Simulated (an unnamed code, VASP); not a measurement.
# Al in VASP and in the unnamed code

The input INCAR:

```
PREC = Accurate ; ENCUT = 520
EDIFF = 1E-7 ; ISMEAR = 0
SIGMA = 0.15 ; LREAL = False
LASPH = True ; NELM = 60
ALGO = Fast ; ISIF = 2
LWAVE = False ; LCHARG = False
GGA = PS ; NBANDS = 14
```

Contents of KPOINTS:

```
Automatic mesh
0
Gamma
  22 22 22
```

Contents of POSCAR:

```
Al
1.0
   -2.8500701807      0.0000000000      0.0000000000
    0.0000000000      4.9364663581      0.0000000000
    1.4250350903     -2.4682331791     -4.6373162797
Al
4
Direct
    0.1250000000      0.7916666667      0.2500000000
    0.6250000000      0.2916666667      0.2500000000
    0.8486848585      0.2083333333      0.7500000000
    0.4013151415      0.7083333333      0.7500000000
```

Input for the unnamed code:

```yaml
crystal:
  lattice:
    - [-2.8500701807, 0.0, 0.0]
    - [0.0, 4.9364663581, 0.0]
    - [1.4250350903, -2.4682331791, -4.6373162797]
  atoms:
    - { symbol: Al, position: [0.125, 0.7916666667, 0.25] }
    - { symbol: Al, position: [0.625, 0.2916666667, 0.25] }
    - { symbol: Al, position: [0.8486848585, 0.2083333333, 0.75] }
    - { symbol: Al, position: [0.4013151415, 0.7083333333, 0.75] }
basis:
  ecutwfc: 420
kpoints:
  mp_grid: { grid: [22, 22, 22] }
hamiltonian:
  xc: pbesol
scf:
  occupations: { method: gaussian, width: 0.15 }
output:
  forces: true
  stress: true
  eigenvalues: true
```

Change from the starting cell: mode 6 (169.7 1/cm) frozen in, largest displacement +0.075 Å.

Alike in both runs: task single point; functional PBEsol; k mesh 22 × 22 × 22; occupations gaussian, width 0.15 eV; no spin polarisation.

```csv
,VASP,unnamed code
version,VASP 6.6.1,unnamed code
potentials or method,"VASP PAW PBE potentials, release 64 (Al)","scalar-relativistic, plane waves, PAW"
plane-wave cutoff (eV),520,420
valence electrons in the cell,12,12
```

|  | VASP | unnamed code | unnamed code less VASP |
| --- | --- | --- | --- |
| gap on the k mesh at the Fermi level (eV) | none | none | - |
| pressure (GPa) | 0.2 | 0.2 | -0.06 |
| traceless stress, the component that is largest in VASP (GPa) | 0.61 | 0.61 | -0.004 |
| rms of the force components (eV/Å) | 0.088 | 0.087 | -0.0006 |

VASP's potentials were made for PBE, not for PBEsol. Atom by atom the forces differ by 0.001 eV/Å (rms over components). A gap of «none» marks a metal or a gap that the smearing closes. The functional is the same, so the differences come from potentials, cutoffs and numerics.

Run times:

- unnamed code: 85 s of wall time on 2 threads of an AMD EPYC (Zen 3), started by `dft run input.yaml --threads 2 --pin off --max-ram 5120MiB --backend cpu --events-out ev --progress --plain --runs-dir out`.

Each run was timed once on a host shared with other jobs, which can slow it. A time includes anything else that the run computed. The unnamed code was a development build.
